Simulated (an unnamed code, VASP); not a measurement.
## One calculation of Br, two programs

File INCAR:

```
SYSTEM = Br
PREC = Accurate
ENCUT = 520
EDIFF = 1E-7
ISMEAR = -1
SIGMA = 0.05
LREAL = .FALSE.
LASPH = .TRUE.
NELM = 60
ALGO = Normal
ISIF = 2
LWAVE = .FALSE.
LCHARG = .TRUE.
GGA = PS
LELF = .TRUE.
LVHAR = .TRUE.
NBANDS = 22
```

File KPOINTS:

```
Automatic mesh
0
G
  8 8 4
  0 0 0
```

File POSCAR:

```
Br
1.0
    3.6897356518     -2.0558899941      0.0000000000
    3.6897356518      2.0558899941      0.0000000000
    0.0000000000      0.0000000000      8.7961235865
Br
4
Direct
    0.8475370174      0.1524629826      0.1200462650
    0.6524629826      0.3475370174      0.6200462650
    0.1524629826      0.8475370174      0.8799537350
    0.3475370174      0.6524629826      0.3799537350
```

Input for the unnamed code:

```yaml
crystal:
  lattice:
    - [3.6897356518, -2.0558899941, 0.0]
    - [3.6897356518, 2.0558899941, 0.0]
    - [0.0, 0.0, 8.7961235865]
  atoms:
    - { symbol: Br, position: [0.8475370174, 0.1524629826, 0.120046265] }
    - { symbol: Br, position: [0.6524629826, 0.3475370174, 0.620046265] }
    - { symbol: Br, position: [0.1524629826, 0.8475370174, 0.879953735] }
    - { symbol: Br, position: [0.3475370174, 0.6524629826, 0.379953735] }
hamiltonian:
  xc: pbesol
  pseudopotentials:
    kind: paw
    paw:
      Br: "pseudopotentials/Br.paw"
basis:
  ecutwfc: 420
  fft_grid_basis: typed
kpoints:
  mp_grid: { grid: [8, 8, 4], shift: [0, 0, 0] }
magnetization:
  spin_polarized: false
scf:
  occupations: { method: fermi_dirac, width: 0.05 }
output:
  stress: true
```

Alike in both runs: task single point; functional PBEsol; k mesh 8 × 8 × 4; occupations fermi-dirac, width 0.05 eV; no spin polarisation.

|  | VASP | unnamed code |
| --- | --- | --- |
| version | VASP 6.6.1 | unnamed code |
| potentials or method | VASP PAW PBE potentials, release 64 (Br) | plane waves (420 eV) with PAW, scalar-relativistic |
| plane-wave cutoff (eV) | 520 | 420 |
| valence electrons in the cell | 28 | 28 |

The unnamed code gave:

| Item | Value |
| --- | --- |
| pressure (GPa) | -2.2 |
| traceless stress, the component that is largest in VASP (GPa) | -2.08 |

Which values does VASP return?

Pressure (GPa): -2.2; traceless stress, the component that is largest in VASP (GPa): -2.05.

VASP's potentials were made for PBE, not for PBEsol, and the unnamed code warns of the same on its side. The functional is the same, so the differences come from potentials, cutoffs and numerics.
